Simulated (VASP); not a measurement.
GaN: single point with PBE

Crystal: GaN.

```
CELL_PARAMETERS angstrom
3.18000 0.00000 0.00000
-1.59000 2.75396 0.00000
0.00000 0.00000 5.16600
ATOMIC_POSITIONS crystal
Ga 0.33333 0.66667 0.00000
Ga 0.66667 0.33333 0.50000
N 0.31756 0.65878 0.36317
N 0.65089 0.32544 0.86317
```

This cell differs from its parent crystal: all N atoms moved +0.075 Å, as atom 3 towards its neighbour atom 4 (N) at 3.169 Å.

```
Program             : VASP 6.6.1
Task                : single point
Functional          : PBE
Potentials or basis : VASP PAW PBE potentials, release 64 (Ga_d, N)
Cutoff              : 520 eV
k mesh              : 12 × 12 × 6
Occupations         : gaussian, width 0.05 eV
Spin                : no spin polarisation
```

```json
{"Pressure": "8.0 GPa", "Largest force": "1.131 eV/Å", "Band gap on the k mesh": "1.88 eV"}
```

Forces in eV/Å, atoms in the order of the input:
```
Ga  -0.372 -0.215 -1.016
Ga  -0.432 -0.250 -1.013
N    0.435  0.251  1.013
N    0.370  0.214  1.016
```

Stress tensor (GPa, compression positive):
```
 4.59  0.10 -1.58
 0.10  4.48 -0.91
-1.58 -0.91 15.06
```

Levels at points of the mesh, in eV from the valence-band top:
```
           k point  band 16  band 17  band 18  band 19  band 20  band 21
(0.00, 0.00, 0.00)    -0.30    -0.01     0.00     1.88     4.34     9.14
(0.50, 0.00, 0.00)    -2.82    -2.53    -0.90     5.03     5.53     5.91
(0.00, 0.50, 0.00)    -2.81    -2.54    -0.90     5.03     5.52     5.91
(0.00, 0.00, 0.50)    -0.69    -0.50    -0.49     4.21     4.21     8.58
(0.50, 0.00, 0.50)    -2.11    -1.99    -1.90     4.24     4.34     7.79
(0.00, 0.50, 0.50)    -2.16    -1.92    -1.88     4.26     4.31     7.83
```

Run time: 88 s on 1 thread of Intel(R) Xeon(R) 6975P-C (Granite Rapids) (shared host), peak memory 0.34 GiB.

Caveat: the cell differs from its parent crystal (all N atoms moved +0.075 Å, as atom 3 towards its neighbour atom 4 (N) at 3.169 Å); the stress differs along the axes, from 4 to 15 GPa; forces of over 1 eV/Å act on the atoms, so gaps and moduli don't describe the material at rest.
